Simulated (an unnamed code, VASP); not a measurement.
One calculation of Pb, two programs

```
Pb
1.0
     0.00000    2.51758    2.51758
     2.51758    0.00000    2.51758
     2.51758    2.51758    0.00000
Pb
1
Direct
  0.00000 0.00000 0.00000
```

Alike in both runs: task relaxation of cell and atoms; functional PBE; k mesh 14 × 14 × 14; occupations fermi-dirac, width 0.08 eV; no spin polarisation.

```csv
,VASP,unnamed code
version,VASP 6.6.1,unnamed code
potentials or method,"VASP PAW PBE potentials, release 64 (Pb_d)","PAW with the unnamed code's default frozen-core files, scalar-relativistic"
plane-wave cutoff (eV),500,420
valence electrons in the cell,14,14
```

The unnamed code gave:

- relaxed volume (Å³/atom): 32.01
- relaxed length of the cell vector where the two differ most in proportion (Å): 3.564

Q: Estimate VASP's values.

A: Relaxed volume (Å³/atom): 31.99; relaxed length of the cell vector where the two differ most in proportion (Å): 3.563.

Neither program's run includes spin-orbit coupling.

Run times:

- unnamed code: 2.4 s of wall time on 1 thread of an Intel Xeon 6975P-C (Granite Rapids), started by `dft run input.yaml --threads 1 --pin off --max-ram 3584MiB --backend cpu --events-out ev --progress --plain --runs-dir out`.

Each run was timed once on a shared host, so it is rough. The unnamed code's time covers its whole relaxation, of 3 steps. The unnamed code was a development build.
